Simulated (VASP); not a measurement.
Al: single point with PBE

System: Al, a slab with vacuum.

```xyz
4
Lattice="3.0029 0.0000 0.0000 0.0000 3.0029 0.0000 0.0000 0.0000 30.2512" Properties=species:S:1:pos:R:3 pbc="T T T"
Al    0.0000    0.0000   18.5983
Al    1.5014    1.5014   20.5076
Al    0.0000    0.0000   22.4476
Al    1.5014    1.5014   24.4158
```

```yaml
Program: VASP 6.6.1
Task: single point
Functional: PBE
Potentials_or_basis: VASP PAW PBE potentials, release 64 (Al)
Cutoff: 400 eV
k_mesh: 12 × 12 × 1
Occupations: methfessel-paxton, width 0.1 eV
Spin: no spin polarisation
```

```yaml
Largest_force: 0.185 eV/Å
Band_gap_on_the_k_mesh: zero (bands 6 and 7 overlap by 3.02 eV)
```

Forces on the atoms (eV/Å):
```
Al   0.000  0.000 -0.185
Al   0.000  0.000  0.169
Al   0.000  0.000 -0.046
Al   0.000  0.000  0.062
```

Levels at points of the mesh, in eV from the Fermi level:
```tsv
k point	band 3	band 4	band 5	band 6	band 7	band 8	band 9	band 10
(0.00, 0.00, 0.00)	-6.53	-3.61	-1.30	2.18	3.75	4.40	4.48	4.68
(0.50, 0.00, 0.00)	-4.83	-4.82	-2.60	-2.57	0.29	0.30	2.68	2.71
(0.50, 0.50, 0.00)	-1.81	-1.76	-1.41	-1.41	-0.30	-0.26	0.77	0.77
```

Run time: 110 s on 1 thread of Intel(R) Xeon(R) Processor (Emerald Rapids), with other jobs on the host, peak memory 0.28 GiB.
